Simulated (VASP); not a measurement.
Mg7Te, 8 atoms in the cell. It takes space group P4/mmm (No. 123, tetragonal). Conventional cell: a = 4.372 Å, b = 4.372 Å, c = 12.394 Å, α = 90.00°, β = 90.00°, γ = 90.00°. Mg (site symmetry 2mm) has 8 Mg at 3.09 to 3.30 Å and 2 Te at 3.30 Å within 4.1 Å. Mg (site symmetry 4mm) has 5 Mg at 2.89 to 3.16 Å within 3.8 Å. Mg (site symmetry 4/mmm) has 4 Te at 3.09 Å and 8 Mg at 3.30 Å within 4.1 Å. Te (site symmetry 4/mmm) has 12 Mg at 3.09 to 3.30 Å within 4.1 Å. The cell was generated, and may not be a known phase.

* Program: VASP 6.6.1
* Task: single point
* Functional: PBE
* Potentials or basis: VASP PAW PBE potentials, release 64 (Mg, Te)
* Cutoff: 600 eV
* k mesh: 4 × 4 × 2
* Occupations: gaussian, width 0.2 eV
* Spin: no spin polarisation
* Dipole correction: no
* Further INCAR settings: ALGO = Normal; EDIFF = 1e-06; NBANDS = 20

Potentials or basis: VASP PAW PBE potentials, release 64 (Mg, Te).

Launch:

```bash
$ cat potpaw_PBE.64/Mg/POTCAR potpaw_PBE.64/Te/POTCAR > POTCAR
$ mpirun -np 1 vasp_std > vasp.out
```

Hardware: 1 thread of Intel Xeon 8481C (shared host).

Problem. How long does it take, and how much memory?

Solution. Wall time 74 s on 1 thread of Intel Xeon 8481C (shared host), peak memory 0.38 GiB. Counts: scf iterations 13, k points 12.
